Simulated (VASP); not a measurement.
Input of a VASP 6.6.1 run:

INCAR

```
SYSTEM = CuO
PREC = Accurate
ENCUT = 520
EDIFF = 1E-7
ISMEAR = -1
SIGMA = 0.05
LREAL = .FALSE.
LASPH = .TRUE.
NELM = 80
ALGO = Normal
ISIF = 2
LWAVE = .FALSE.
LCHARG = .FALSE.
GGA = PE
NBANDS = 25
```

The input KPOINTS:

```
regular mesh
0
G
  10 10 6
  0 0 0
```

POSCAR

```
CuO
1.0
    0.0000000000     -2.0879543312     -2.0879543312
   -2.0879543312      0.0000000000     -2.0879543312
    2.0879543312      2.0879543312     -4.1759086624
Cu O
2 2
Direct
    0.5038875400      0.4769880100      0.4880064000
    0.0038875400      0.9769880100      0.9880064000
    0.7461124600      0.7730119900      0.7619936000
    0.2461124600      0.2730119900      0.2619936000
```

Potentials or basis: VASP PAW PBE potentials, release 64 (Cu, O).

Run with:

```console
$ cat potpaw_PBE.64/Cu/POTCAR potpaw_PBE.64/O/POTCAR > POTCAR
$ mpirun -np 1 vasp_std > vasp.out
```

Q: What does it give for the largest force?

A: 1.489 eV/Å.

Q: Estimate the band gap on the k mesh.

A: Zero (bands 17 and 18 overlap by 1.19 eV).

Q: Predict the pressure.

A: 14.9 GPa.

Forces on the atoms (eV/Å):
```
Cu  -0.276  0.396 -1.409
Cu  -0.276  0.396 -1.409
O    0.276 -0.396  1.409
O    0.276 -0.396  1.409
```

Caveat: the stress differs along the axes, from 11 to 21 GPa; semilocal functionals often make such compounds metallic where correlation or magnetic order opens a gap, which also shifts bond lengths; forces of over 1 eV/Å act on the atoms, so gaps and moduli don't describe the material at rest. With open d or f shells a metallic result of PBE can be an artefact of self-interaction; +U or a hybrid may open a gap.

Cost: the PBE single point behind this (4 atoms in its input) took 2.2 min on one MPI rank of Intel Xeon 6975P-C (Granite Rapids). The host was shared, so the time is rough.
